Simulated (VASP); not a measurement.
A run of VASP 6.6.1 is set up as follows.

INCAR

```
PREC = Accurate
ENCUT = 600
EDIFF = 1E-6
ISMEAR = -1
SIGMA = 0.05
LREAL = F
LASPH = T
NELM = 150
ALGO = Fast
ISIF = 3
LWAVE = F
LCHARG = F
ISPIN = 2
MAGMOM = 3 0
LORBIT = 11
LMAXMIX = 4
GGA = PS
IBRION = 2
NSW = 60
EDIFFG = -0.01
```

File KPOINTS:

```
Automatic mesh
0
Gamma
  9 9 9
```

The input POSCAR:

```
AlFe
1.0
    2.9100000000      0.0000000000      0.0000000000
    0.0000000000      2.9100000000      0.0000000000
    0.0000000000      0.0000000000      2.9100000000
Fe Al
1 1
Direct
    0.5000000000      0.5000000000      0.5000000000
    0.0000000000      0.0000000000      0.0000000000
```

Potentials or basis: VASP PAW PBE potentials, release 64 (Fe, Al).

Run with:

```console
$ cat potpaw_PBE.64/Fe/POTCAR potpaw_PBE.64/Al/POTCAR > POTCAR
$ mpirun -np 1 vasp_std > vasp.out
```

Problem. Estimate the space group after relaxing (to 0.1 Å).

Solution. Pm-3m (No. 221).

Problem. Estimate the relaxed cell.

Solution. a = 2.846 Å, b = 2.846 Å, c = 2.846 Å, α = 90.00°, β = 90.00°, γ = 90.00°.

Problem. What does it give for the net moment?

Solution. 0.60 μB per cell.

The path:
```csv
step,energy change (eV),largest force (eV/Å),pressure (GPa),volume (Å³)
1,0.0000,0.0000,-11.13,24.64
2,-0.0104,0.0000,12.52,21.71
3,-0.0594,0.0000,-0.09,23.04
```

Caveat: the PAW data sets were made with another functional, which shifts forces and pressure a little.

Run time: the PBEsol cell relaxation behind this (2 atoms in its input) took 20 s of wall time on one MPI rank of Intel Xeon 6975P-C (Granite Rapids). The host was shared with other jobs.
